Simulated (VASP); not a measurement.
Here is a VASP 6.6.1 calculation.

File INCAR:

```
  ALGO = Normal
  EDIFF = 1E-6
  ENCUT = 520
  GGA = PE
  ISIF = 2
  ISMEAR = 0
  ISYM = 0
  LASPH = T
  LCHARG = F
  LREAL = F
  LWAVE = F
  NBANDS = 16
  NELM = 100
  PREC = Accurate
  SIGMA = 0.05
```

Contents of KPOINTS:

```
k-points
0
Gamma
  12 12 10
```

File POSCAR:

```
C
1.0
    0.0000000000     -1.7857375322     -1.7857375322
   -1.7857375322      0.0000000000     -1.7857375322
    1.7857375322      1.7857375322     -3.5714750644
C
4
Direct
    0.7572741008      0.7572741008      0.7281764439
    0.2427258992      0.2427258992      0.2718235561
    0.3677258992      0.3677258992      0.8968235561
    0.8822741008      0.8822741008      0.3531764439
```

Potentials or basis: VASP PAW PBE potentials, release 64 (C).

Command:

```bash
$ cat potpaw_PBE.64/C/POTCAR > POTCAR
$ mpirun -np 1 vasp_std > vasp.out
```

(1) What does it give for the largest force?

(2) Predict the band gap on the k mesh.

(3) Predict the pressure.

## Answers

(1) 6.187 eV/Å.

(2) 3.18 eV (least direct gap 4.70 eV).

(3) 4.5 GPa.

Caveat: the cell differs from its parent crystal (atoms displaced along a vibrational mode); the cell stands under pressure; forces of over 1 eV/Å act on the atoms, so gaps and moduli don't describe the material at rest.

The PBE single point behind this (4 atoms in its input) took 90 s (wall time) on one MPI rank of AMD EPYC 9R45 (Zen 5). The host was shared with other jobs.
